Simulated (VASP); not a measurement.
LiHF2:

```xyz
4
Lattice="2.5774 -1.4958 -0.2603 2.5774 1.4958 -0.2603 -2.9859 0.0000 4.7030" Properties=species:S:1:pos:R:3 pbc="T T T"
Li    0.0000    0.0000    0.0000
H    -1.4929    0.0000    2.3515
F    -1.3731    0.0000    3.4866
F     3.5420    0.0000    0.6959
```

* Program: VASP 6.6.1
* Task: relaxation of cell and atoms
* Functional: r2SCAN
* Dispersion: rVV10
* Potentials or basis: VASP PAW PBE potentials, release 64 (Li_sv, H, F)
* Cutoff: 600 eV
* k mesh: 10 × 10 × 6
* Occupations: fermi-dirac, width 0.03 eV
* Spin: no spin polarisation

At the start: pressure -2.8 GPa; volume 8.48 Å³/atom.

Problem. Where does the relaxation end?

Solution. Over 11 steps the energy falls by 4.7 meV/atom and the volume is 7.98 Å³/atom (-6.0 %); space group R-3m (No. 166, to 0.1 Å) before and after.

The path:
```tsv
step	energy change (eV)	largest force (eV/Å)	pressure (GPa)	volume (Å³)
1	0.0000	0.0329	-2.84	33.94
2	-0.0092	0.1750	-1.15	33.20
3	-0.0105	0.2725	-0.33	32.88
4	-0.0158	0.0428	-0.26	32.47
5	-0.0166	0.0890	-0.11	32.24
6	-0.0172	0.0661	0.05	32.16
7	-0.0182	0.0025	0.39	31.93
8	-0.0183	0.0293	0.52	31.84
9	-0.0185	0.0738	-0.01	31.88
10	-0.0186	0.0357	0.19	31.86
11	-0.0187	0.0025	0.12	31.91
```

Final structure:
```xyz
4
Lattice="2.5027 -1.4526 -0.2534 2.5027 1.4526 -0.2534 -2.8889 0.0000 4.6818" Properties=species:S:1:pos:R:3 pbc="T T T"
Li    0.0000    0.0000    0.0000
H    -1.4444    0.0000    2.3409
F    -1.3255    0.0000    3.4701
F     3.4419    0.0000    0.7049
```

Caveat: the cutoff is under 1.25 times the usual one of these potentials, so pressure, stress and relaxed cells hold a basis-set (Pulay) error; the PAW data sets were made with another functional, which shifts forces and pressure a little.

Cost: the VASP run behind this (4 atoms in its input) took 20 min on one MPI rank of Intel Xeon 6975P-C (Granite Rapids). The command was `mpirun -np 1 vasp_std > vasp.out`. The host was shared, so the time is rough.
